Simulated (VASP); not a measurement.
A run of VASP 6.6.1 is set up as follows.

POSCAR

```
Be13Zn3Se16
1.0
    0.0000000000     10.4498330000     10.4498330000
   10.4498330000      0.0000000000     10.4498330000
   10.4498330000     10.4498330000      0.0000000000
Be Zn Se
52 12 64
Direct
    0.9990470000      0.9991080000      0.0016060000
    0.0018920000      0.4980380000      0.9995540000
    0.0029210000      0.0017060000      0.4972800000
    0.2497710000      0.2476900000      0.2515360000
    0.4996260000      0.0001210000      0.4970000000
    0.7511530000      0.2480120000      0.2500250000
[... 120 lines left out ...]
    0.0692230000      0.8176500000      0.8157720000
    0.5485150000      0.8152880000      0.8167820000
```

INCAR.step1

```
SYSTEM = Be13Zn3Se16
PREC = Accurate ; ENCUT = 520
EDIFF = 1E-5 ; ISMEAR = -1
SIGMA = 0.05 ; LREAL = Auto
LASPH = .TRUE. ; NELM = 100
ALGO = Normal ; ISIF = 2
LWAVE = .TRUE. ; LCHARG = .FALSE.
GGA = PE ; NBANDS = 386
NCORE = 2
```

File INCAR.step2:

```
SYSTEM = Be13Zn3Se16
PREC = Accurate ; ENCUT = 520
EDIFF = 1E-7 ; ISMEAR = -1
SIGMA = 0.05 ; LREAL = Auto
LASPH = .TRUE. ; NELM = 100
ALGO = Normal ; ISIF = 2
LWAVE = .FALSE. ; LCHARG = .FALSE.
GGA = PE ; LHFCALC = .TRUE.
HFSCREEN = 0.2079 ; PRECFOCK = Fast
ISTART = 1 ; NBANDS = 386
```

File KPOINTS:

```
regular mesh
0
G
  1 1 1
  0 0 0
```

Potentials or basis: VASP PAW PBE potentials, release 64 (Be, Zn, Se).

Command:

```sh
$ cat potpaw_PBE.64/Be/POTCAR potpaw_PBE.64/Zn/POTCAR potpaw_PBE.64/Se/POTCAR > POTCAR
$ cp INCAR.step1 INCAR
$ mpirun -np 8 vasp_gam > vasp.out
$ cp INCAR.step2 INCAR
$ mpirun -np 8 vasp_gam > vasp.out
```

Question: What does it give for the pressure?

Answer: 1.7 GPa.

Question: Estimate the band gap on the k mesh.

Answer: 3.43 eV.

Stress tensor (GPa, compression positive):
```
 1.70 -0.03 -0.04
-0.03  1.73 -0.01
-0.04 -0.01  1.58
```

Caveat: the k points lie up to 0.52 Å⁻¹ apart; the PAW data sets were made with another functional, which shifts forces and pressure a little. A k mesh can miss the band edges.

The HSE06 single point behind this (128 atoms in its input) took 68 min of wall time on 8 MPI ranks of Intel Xeon Platinum 8259CL (Skylake/Cascade Lake). The host was shared, so the time is rough.
